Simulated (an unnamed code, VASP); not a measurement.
# One calculation of SnTe, two programs

Contents of POSCAR:

```
SnTe
1.0
    0.0000000000      3.1171471880      3.1171471880
    3.1171471880      0.0000000000      3.1171471880
    3.1171471880      3.1171471880      0.0000000000
Sn Te
1 1
Direct
    0.0000000000      0.0000000000      0.0000000000
    0.5000000000      0.5000000000      0.5000000000
```

Contents of INCAR.step1:

```
ALGO     = Normal         # electronic algorithm
EDIFF    = 1E-5           # SCF threshold, eV
ENCUT    = 400            # plane-wave cutoff, eV
GGA      = PE             # functional
GGA_COMPAT= F            
ISIF     = 2              # what is computed and relaxed
ISMEAR   = -1             # smearing method
LASPH    = T              # aspherical terms in the spheres
LREAL    = F              # projectors in reciprocal space
LWAVE    = T              # write WAVECAR
NBANDS   = 17             # bands
NELM     = 120            # most SCF steps
PREC     = Accurate       # precision mode
SIGMA    = 0.05           # smearing width, eV
```

The input INCAR.step2:

```
ALGO     = Normal         # electronic algorithm
EDIFF    = 1E-6           # SCF threshold, eV
ENCUT    = 400            # plane-wave cutoff, eV
GGA      = PE             # functional
GGA_COMPAT= F            
HFSCREEN = 0.2079         # screening, 1/A
ISIF     = 2              # what is computed and relaxed
ISMEAR   = -1             # smearing method
ISTART   = 1            
LASPH    = T              # aspherical terms in the spheres
LCHARG   = T              # write CHGCAR
LELF     = T              # ELF
LHFCALC  = T              # exact exchange
LREAL    = F              # projectors in reciprocal space
LVHAR    = T            
LWAVE    = F              # write WAVECAR
NBANDS   = 17             # bands
NELM     = 120            # most SCF steps
PREC     = Accurate       # precision mode
PRECFOCK = Normal       
SIGMA    = 0.05           # smearing width, eV
```

The input KPOINTS:

```
k-points
0
Gamma
  4 4 4
```

Input for the unnamed code:

```yaml
crystal:
  lattice:
    - [0.0, 3.117147188031, 3.117147188031]
    - [3.117147188031, 0.0, 3.117147188031]
    - [3.117147188031, 3.117147188031, 0.0]
  atoms:
    - { symbol: Sn, position: [0.0, 0.0, 0.0] }
    - { symbol: Te, position: [0.5, 0.5, 0.5] }
kpoints:
  mp_grid: { grid: [4, 4, 4] }
hamiltonian:
  xc: hse06
  pseudopotentials:
    kind: all_electron
    relativity: scalar
    datasets: crystal
    dataset_attempts: all
    nuclear_model: point
scf:
  occupations: { method: fermi_dirac, width: 0.05 }
  convergence: { dr2_threshold: "1e-9 eV" }
  max_iter: 400
  exx: { singularity: regularized }
  lower_state_search: "off"
output:
  forces: true
  stress: true
```

Alike in both runs: task single point; functional HSE06; k mesh 4 × 4 × 4; occupations fermi-dirac, width 0.05 eV; no spin polarisation.

```csv
,VASP,unnamed code
version,VASP 6.6.1,unnamed-code development build
potentials or method,"VASP PAW PBE potentials, release 64 (Sn_d, Te), cutoff 400 eV","plane waves, all-electron PAW datasets generated for the crystal"
```

```tsv
	VASP	unnamed code	unnamed code less VASP
gap on the k mesh at the Fermi level (eV)	0.17	0.09	-0.075
```

The unnamed code ran all-electron here, and VASP with PAW potentials.

The k mesh is coarse, so the values compare programs but aren't converged. Spin-orbit coupling is off throughout.

Launch command: `mpirun -np 1 vasp_std > vasp.out`.
